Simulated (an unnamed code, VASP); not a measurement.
Two plane-wave programs on NaH

Contents of POSCAR:

```
NaH
1.0
    2.9468576697      0.0144664633      0.0144664633
    0.0144664633      2.9468576697      0.0144664633
    0.0144664633      0.0144664633      2.9468576697
Na H
1 1
Direct
    0.0000000000      0.0000000000      0.0000000000
    0.5000000000      0.5000000000      0.5000000000
```

INCAR.step1

```
SYSTEM = NaH
  PREC = Accurate
  ENCUT = 400
  EDIFF = 1E-5
  ISMEAR = 0
  SIGMA = 0.01
  LREAL = .False.
  LASPH = .True.
  NELM = 120
  ALGO = Normal
  ISIF = 2
  LWAVE = .True.
  LCHARG = .False.
  GGA = PE
  NBANDS = 11
  GGA_COMPAT = .False.
```

INCAR.step2

```
SYSTEM = NaH
  PREC = Accurate
  ENCUT = 400
  EDIFF = 1E-6
  ISMEAR = 0
  SIGMA = 0.01
  LREAL = .False.
  LASPH = .True.
  NELM = 120
  ALGO = Normal
  ISIF = 2
  LWAVE = .False.
  LCHARG = .False.
  GGA = PE
  LHFCALC = .True.
  HFSCREEN = 0.2079
  PRECFOCK = Normal
  ISTART = 1
  NBANDS = 11
  GGA_COMPAT = .False.
```

KPOINTS

```
regular mesh
0
Gamma
  6 6 6
  0 0 0
```

Input for the unnamed code:

```yaml
crystal:
  lattice:
    - [2.9468576697, 0.0144664633, 0.0144664633]
    - [0.0144664633, 2.9468576697, 0.0144664633]
    - [0.0144664633, 0.0144664633, 2.9468576697]
  atoms:
    - { symbol: Na, position: [0.0, 0.0, 0.0] }
    - { symbol: H, position: [0.5, 0.5, 0.5] }
kpoints:
  mp_grid: { grid: [6, 6, 6] }
  band_path:
    path:
      - [0.0, 0.0, 0.0]
      - [0.0, 0.5, 0.0]
      - [0.5, 0.5, 0.0]
      - [0.5, 0.5, 0.5]
      - [0.0, 0.0, 0.5]
    npoints: 1
hamiltonian:
  xc: hse06
scf:
  occupations: { method: fixed }
  n_extra_bands: 4
output:
  forces: true
  stress: true
  eigenvalues: true
  write_density: true
  write_potential: true
  elf: true
  volumetric_format: npy
```

Change from the starting cell: shear_111 strain +1.5%.

Alike in both runs: task single point; functional HSE06; k mesh 6 × 6 × 6; no spin polarisation.

|  | VASP | unnamed code |
| --- | --- | --- |
| version | VASP 6.6.1 | unnamed code |
| potentials or method | VASP PAW PBE potentials, release 64 (Na_pv, H) | plane waves, PAW |
| plane-wave cutoff (eV) | 400 | 420 |
| occupations | gaussian, width 0.01 eV | fixed |
| valence electrons in the cell | 8 | 10 |

```tsv
	VASP	unnamed code	unnamed code less VASP
gap on the k mesh at the Fermi level (eV)	1.87	1.88	+0.007
pressure (GPa)	-0.6	-0.1	+0.51
traceless stress, the component that is largest in VASP (GPa)	0.06	0.06	+0.001
```

VASP's potentials hold 8 valence electrons a cell and the unnamed code's 10, so a difference there can come from the potentials and not from the codes. The unnamed code's warnings: stress exchange threshold loose, stress scf threshold loose.

Time and hardware:

- unnamed code: 28 s of wall time on 4 threads (processor not recorded), started by `dft run input.yaml --threads 4 --pin off --max-ram 3686MiB --backend cpu --events-out ev --progress --plain --runs-dir out`.

Each run was timed once on a host shared with other jobs, which can slow it. A time includes anything else that the run computed. The unnamed code was a development build. These times show the scale of the cost.
